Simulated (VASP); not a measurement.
Ca26CdO27 (a cell with a defect), 54 atoms in the cell. The cell holds a defect, 54 atoms: a = 10.210 Å, b = 10.210 Å, c = 10.210 Å, α = 60.00°, β = 60.00°, γ = 60.00°. 

```yaml
Program: VASP 6.6.1
Task: electric field gradients
Functional: PBE
Potentials_or_basis: VASP PAW PBE potentials, release 64 (Cd, Ca_sv, O)
Cutoff: 520 eV
k_mesh: 2 × 2 × 2
Occupations: fermi-dirac, width 0.01 eV
Spin: no spin polarisation
Dipole_correction: no
Further_INCAR_settings: LREAL = Auto; ALGO = Normal; EDIFF = 1e-08; NBANDS = 250
```

Potentials or basis: VASP PAW PBE potentials, release 64 (Cd, Ca_sv, O).

Command:

```sh
$ cat potpaw_PBE.64/Cd/POTCAR potpaw_PBE.64/Ca_sv/POTCAR potpaw_PBE.64/O/POTCAR > POTCAR
$ mpirun -np 1 vasp_std > vasp.out
```

Hardware: 1 × NVIDIA H100 80GB with 1 thread of AMD EPYC 7R13 Processor (Zen 3) (shared host).

Question: How long does it take, and how much memory?

Answer: Run time: 5.2 min on 1 × NVIDIA H100 80GB with 1 thread of AMD EPYC 7R13 Processor (Zen 3) (shared host), peak memory 1.9 GiB. Counts: scf iterations 23, k points 3.
